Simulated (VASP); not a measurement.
A run of VASP 6.6.1 is set up as follows.

File INCAR:

```
SYSTEM = ZnO
PREC = Accurate ; ENCUT = 520
EDIFF = 1E-7 ; ISMEAR = 0
SIGMA = 0.01 ; LREAL = Auto
LASPH = .True. ; NELM = 80
ALGO = Normal ; ISIF = 2
LWAVE = .False. ; LCHARG = .True.
GGA = PE ; LELF = .True.
LVHAR = .True. ; NBANDS = 246
```

File KPOINTS:

```
regular mesh
0
Gamma
  1 1 1
  0 0 0
```

The input POSCAR:

```
ZnO
1.0
   -3.2793907795     -5.6800714478      5.2932331742
    6.5587815588     -0.0000000001      5.2932331742
   -3.2793907794      5.6800714478      5.2932331742
Zn O
24 24
Direct
    0.6668681372      0.5002014705      0.3335348039
    0.5002014705      0.3335348039      0.6668681372
    0.8335348039      0.6668681372      0.0002014705
    0.5002014705      0.8335348039      0.1668681372
    0.8335348039      0.1668681372      0.5002014705
    0.0002014705      0.3335348039      0.1668681372
    0.3335348039      0.6668681372      0.5002014705
    0.6668681372      0.0002014705      0.8335348039
    0.1668681372      0.5002014705      0.8335348039
    0.1668681372      0.0002014705      0.3335348039
    0.0002014705      0.8335348039      0.6668681372
    0.3335348039      0.1668681372      0.0002014705
    0.5002014705      0.1668681372      0.3335348039
    0.3335348039      0.0002014705      0.6668681372
    0.6668681372      0.3335348039      0.0002014705
    0.3335348039      0.5002014705      0.1668681372
    0.6668681372      0.8335348039      0.5002014705
    0.8335348039      0.0002014705      0.1668681372
    0.1668681372      0.3335348039      0.5002014705
    0.5002014705      0.6668681372      0.8335348039
    0.0002014705      0.1668681372      0.8335348039
    0.0002014705      0.6668681372      0.3335348039
    0.8335348039      0.5002014705      0.6668681372
    0.1668681372      0.8335348039      0.0002014705
    0.7932351961      0.6265685295      0.4599018628
    0.6265685295      0.4599018628      0.7932351961
    0.9599018628      0.7932351961      0.1265685295
    0.6265685295      0.9599018628      0.2932351961
    0.9599018628      0.2932351961      0.6265685295
    0.1265685295      0.4599018628      0.2932351961
    0.4599018628      0.7932351961      0.6265685295
    0.7932351961      0.1265685295      0.9599018628
    0.2932351961      0.6265685295      0.9599018628
    0.2932351961      0.1265685295      0.4599018628
    0.1265685295      0.9599018628      0.7932351961
    0.4599018628      0.2932351961      0.1265685295
    0.6265685295      0.2932351961      0.4599018628
    0.4599018628      0.1265685295      0.7932351961
    0.7932351961      0.4599018628      0.1265685295
    0.4599018628      0.6265685295      0.2932351961
    0.7932351961      0.9599018628      0.6265685295
    0.9599018628      0.1265685295      0.2932351961
    0.2932351961      0.4599018628      0.6265685295
    0.6265685295      0.7932351961      0.9599018628
    0.1265685295      0.2932351961      0.9599018628
    0.1265685295      0.7932351961      0.4599018628
    0.9599018628      0.6265685295      0.7932351961
    0.2932351961      0.9599018628      0.1265685295
```

Potentials or basis: VASP PAW PBE potentials, release 64 (Zn, O).

Command:

```console
$ cat potpaw_PBE.64/Zn/POTCAR potpaw_PBE.64/O/POTCAR > POTCAR
$ mpirun -np 1 vasp_gam > vasp.out
```

Question: What does it give for the largest force?

Answer: 0.034 eV/Å.

Question: Estimate the pressure.

Answer: 0.6 GPa.

Question: Predict the band gap on the k mesh.

Answer: 0.71 eV.

Forces on the atoms (eV/Å):
```
Zn   0.000  0.000  0.034
Zn   0.000  0.000  0.034
Zn   0.000  0.000  0.034
Zn   0.000  0.000  0.034
Zn   0.000  0.000  0.034
Zn   0.000  0.000  0.034
Zn   0.000  0.000  0.034
Zn   0.000  0.000  0.034
Zn   0.000  0.000  0.034
Zn   0.000  0.000  0.034
Zn   0.000  0.000  0.034
Zn   0.000  0.000  0.034
Zn   0.000  0.000  0.034
Zn   0.000  0.000  0.034
Zn   0.000  0.000  0.034
Zn   0.000  0.000  0.034
Zn   0.000  0.000  0.034
Zn   0.000  0.000  0.034
Zn   0.000  0.000  0.034
Zn   0.000  0.000  0.034
Zn   0.000  0.000  0.034
Zn   0.000  0.000  0.034
Zn   0.000  0.000  0.034
Zn   0.000  0.000  0.034
O    0.000  0.000 -0.034
O    0.000  0.000 -0.034
O    0.000  0.000 -0.034
O    0.000  0.000 -0.034
O    0.000  0.000 -0.034
O    0.000  0.000 -0.034
O    0.000  0.000 -0.034
O    0.000  0.000 -0.034
O    0.000  0.000 -0.034
O    0.000  0.000 -0.034
O    0.000  0.000 -0.034
O    0.000  0.000 -0.034
O    0.000  0.000 -0.034
O    0.000  0.000 -0.034
O    0.000  0.000 -0.034
O    0.000  0.000 -0.034
O    0.000  0.000 -0.034
O    0.000  0.000 -0.034
O    0.000  0.000 -0.034
O    0.000  0.000 -0.034
O    0.000  0.000 -0.034
O    0.000  0.000 -0.034
O    0.000  0.000 -0.034
O    0.000  0.000 -0.034
```

Caveat: the k points lie up to 0.75 Å⁻¹ apart. Expect the measured gap to be larger: semilocal functionals such as PBE lack the derivative discontinuity.

Cost: the PBE single point behind this (48 atoms in its input) took 9.7 min of wall time on one MPI rank of AMD EPYC 7R13. The host was shared with other jobs.
